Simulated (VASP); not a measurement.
## AlSi3: single point with PBE

AlSi3:

```
CELL_PARAMETERS angstrom
4.95729 0.00000 0.00000
0.00000 4.95729 0.00000
0.00000 0.00000 4.95729
ATOMIC_POSITIONS crystal
Al 0.00000 0.00000 0.00000
Al 0.50000 0.50000 0.50000
Si 0.00000 0.50000 0.25000
Si 0.00000 0.50000 0.75000
Si 0.25000 0.00000 0.50000
Si 0.75000 0.00000 0.50000
Si 0.50000 0.75000 0.00000
Si 0.50000 0.25000 0.00000
```

```
Program                : VASP 6.6.1
Task                   : single point
Functional             : PBE
Potentials or basis    : VASP PAW PBE potentials, release 64 (Al, Si)
Cutoff                 : 500 eV
k mesh                 : 6 × 6 × 6
Occupations            : gaussian, width 0.1 eV
Spin                   : no spin polarisation
Dipole correction      : no
Further INCAR settings : ALGO = Normal; EDIFF = 1e-06; NBANDS = 25
```

```json
{
  "Pressure": "-0.4 GPa",
  "Band gap on the k mesh": "zero (bands 15 and 16 overlap by 2.88 eV)"
}
```

Levels at points of the mesh, in eV from the Fermi level:
```
           k point  band 11  band 12  band 13  band 14  band 15  band 16  band 17  band 18  band 19  band 20
(0.00, 0.00, 0.00)    -2.27    -2.27    -1.74    -1.74    -1.74    -1.45    -1.45    -1.45     0.20     2.18
(0.50, 0.00, 0.00)    -1.63    -1.63    -0.88    -0.88    -0.32    -0.32    -0.08    -0.08     0.00     0.00
(0.50, 0.50, 0.00)    -4.37    -4.37     0.15     0.29     0.29     0.58     0.96     1.09     1.09     1.54
(0.50, 0.50, 0.50)     1.18     1.18     1.18     1.18     1.43     1.43     1.43     1.43     1.76     1.76
```

Wall time 69 s on 1 thread of Intel Xeon 8481C, on a shared host, peak memory 0.21 GiB.
